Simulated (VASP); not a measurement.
Wanted: the native input for a VASP 6.6.1 run.

```
Task                   : relaxation of cell and atoms
Functional             : PBE
Potentials or basis    : VASP PAW PBE potentials, release 64 (Sn_d, O)
Cutoff                 : 600 eV
k mesh                 : 8 × 8 × 8
Occupations            : gaussian, width 0.1 eV
Spin                   : no spin polarisation
Dipole correction      : no
Further INCAR settings : ALGO = Normal; EDIFF = 1e-06; IBRION = 2; EDIFFG = -0.005; NSW = 100; ISIF = 3
```

The structure of Sn2O lies in POSCAR:

```
Sn2O
1.0
    5.2116871508      0.0000000000      0.0000000000
    0.0000000000      5.2116871508      0.0000000000
    0.0000000000      0.0000000000      5.2116871508
Sn O
4 2
Direct
    0.2500000000      0.2500000000      0.2500000000
    0.7500000000      0.7500000000      0.2500000000
    0.2500000000      0.7500000000      0.7500000000
    0.7500000000      0.2500000000      0.7500000000
    0.0000000000      0.0000000000      0.0000000000
    0.5000000000      0.5000000000      0.5000000000
```

These files were run (other wordings do the same):

INCAR

```
SYSTEM = Sn2O
PREC = Accurate ; ENCUT = 600
EDIFF = 1E-6 ; ISMEAR = 0
SIGMA = 0.1 ; LREAL = .False.
LASPH = .True. ; NELM = 60
ALGO = Normal ; ISIF = 3
LWAVE = .False. ; LCHARG = .False.
GGA = PE ; IBRION = 2
NSW = 100 ; EDIFFG = -0.005
```

KPOINTS

```
regular mesh
0
Gamma
  8 8 8
  0 0 0
```

Potentials or basis: VASP PAW PBE potentials, release 64 (Sn_d, O).

The run is started by

```console
$ cat potpaw_PBE.64/Sn_d/POTCAR potpaw_PBE.64/O/POTCAR > POTCAR
$ mpirun -np 1 vasp_std > vasp.out
```

It gave:

```yaml
Relaxed_volume: 23.49 Å³/atom
Relaxed_cell: a = 5.204 Å, b = 5.204 Å, c = 5.204 Å, α = 90.00°, β = 90.00°, γ = 90.00°
Space_group_after_relaxing_to_0.1_Å: Pn-3m (No. 224)
Energy_gained_by_relaxing: 0.1 meV/atom
Ionic_steps: 2
Pressure_after_relaxing: 0.0 GPa
Band_gap_on_the_k_mesh: zero (bands 34 and 35 overlap by 1.20 eV)
```

Caveat: spin-orbit coupling is left out, which moves the levels of the heavy elements.

It took 3.8 min on 1 thread of Intel(R) Xeon(R) 6975P-C (Granite Rapids) (shared host), peak memory 0.38 GiB.
